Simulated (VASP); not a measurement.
NdMo, 2 atoms in the cell. The structure is tetragonal, space group P4/mmm (No. 123). The conventional cell has a = 3.605 Å, b = 3.605 Å, c = 3.528 Å, α = 90.00°, β = 90.00°, γ = 90.00°. Within 4.1 Å of Nd (site symmetry 4/mmm) lie 8 Mo at 3.10 Å and 6 Nd at 3.53 to 3.61 Å. Mo (site symmetry 4/mmm) has 8 Nd at 3.10 Å and 6 Mo at 3.53 to 3.61 Å within 4.1 Å. The cell was generated, and may not be a known phase.

* Program: VASP 6.6.1
* Task: single point
* Functional: PBE
* Potentials or basis: VASP PAW PBE potentials, release 64 (Nd_3, Mo_sv), 4f in core
* Cutoff: 500 eV
* k mesh: 5 × 5 × 7
* Occupations: gaussian, width 0.2 eV
* Spin: no spin polarisation
* Dipole correction: no
* Further INCAR settings: ALGO = Normal; EDIFF = 1e-06; NBANDS = 20

Potentials or basis: VASP PAW PBE potentials, release 64 (Nd_3, Mo_sv), 4f in core.

Command:

```console
$ cat potpaw_PBE.64/Nd_3/POTCAR potpaw_PBE.64/Mo_sv/POTCAR > POTCAR
$ mpirun -np 1 vasp_std > vasp.out
```

Hardware: 1 thread of Intel(R) Xeon(R) Platinum 8488C (Sapphire Rapids), with other jobs on the host.

Question: How long does it take, and how much memory?

Answer: It took 17 s on 1 thread of Intel(R) Xeon(R) Platinum 8488C (Sapphire Rapids) (shared host), peak memory 0.17 GiB. Counts: scf iterations 13, k points 24.
